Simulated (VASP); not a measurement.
A run of VASP 6.6.1:

POSCAR

```
HBr
1.0
    0.0000000000      3.8549733966      3.8560144851
    1.6714071272      0.0000000000      3.8560144851
    1.6714071272      3.8549733966      0.0000000000
H Br
1 1
Direct
    0.0000000000      0.0000000000      0.0000000000
    0.5000000000      0.5000000000      0.5000000000
```

INCAR.step1

```
SYSTEM = HBr
PREC     = Accurate       ! precision mode
ENCUT    = 520            ! plane-wave cutoff, eV
EDIFF    = 1E-6           ! SCF threshold, eV
ISMEAR   = -1             ! smearing method
SIGMA    = 0.02           ! smearing width, eV
LREAL    = .FALSE.        ! projectors in reciprocal space
LASPH    = .TRUE.         ! aspherical terms in the spheres
NELM     = 60             ! most SCF steps
ALGO     = Normal         ! electronic algorithm
ISIF     = 2              ! what is computed and relaxed
LWAVE    = .FALSE.        ! write WAVECAR
LCHARG   = .TRUE.         ! write CHGCAR
GGA      = PS             ! functional
NBANDS   = 11             ! bands
```

Contents of KPOINTS.step1:

```
regular mesh
0
G
  9 9 9
  0 0 0
```

Contents of INCAR.step2:

```
SYSTEM = HBr
PREC     = Accurate       ! precision mode
ENCUT    = 520            ! plane-wave cutoff, eV
EDIFF    = 1E-6           ! SCF threshold, eV
ISMEAR   = -5             ! smearing method
SIGMA    = 0.02           ! smearing width, eV
LREAL    = .FALSE.        ! projectors in reciprocal space
LASPH    = .TRUE.         ! aspherical terms in the spheres
NELM     = 60             ! most SCF steps
ALGO     = Normal         ! electronic algorithm
ISIF     = 2              ! what is computed and relaxed
LWAVE    = .FALSE.        ! write WAVECAR
LCHARG   = .FALSE.        ! write CHGCAR
GGA      = PS             ! functional
LORBIT   = 11             ! projections on sites
NEDOS    = 1001           ! points of the DOS
ICHARG   = 11             ! starting density
```

KPOINTS.step2

```
regular mesh
0
G
  14 14 14
  0 0 0
```

Potentials or basis: VASP PAW PBE potentials, release 64 (H, Br).

The run is started by

```sh
$ cat potpaw_PBE.64/H/POTCAR potpaw_PBE.64/Br/POTCAR > POTCAR
$ cp INCAR.step1 INCAR
$ cp KPOINTS.step1 KPOINTS
$ mpirun -np 1 vasp_std > vasp.out
$ cp INCAR.step2 INCAR
$ cp KPOINTS.step2 KPOINTS
$ mpirun -np 1 vasp_std > vasp.out
```

Hardware: 1 thread of Intel(R) Xeon(R) Platinum 8488C (Sapphire Rapids), on a shared host.

How long does it take, and how much memory?

It took 97 s on 1 thread of Intel(R) Xeon(R) Platinum 8488C (Sapphire Rapids), with other jobs on the host, peak memory 0.34 GiB. Counts: k points 428.
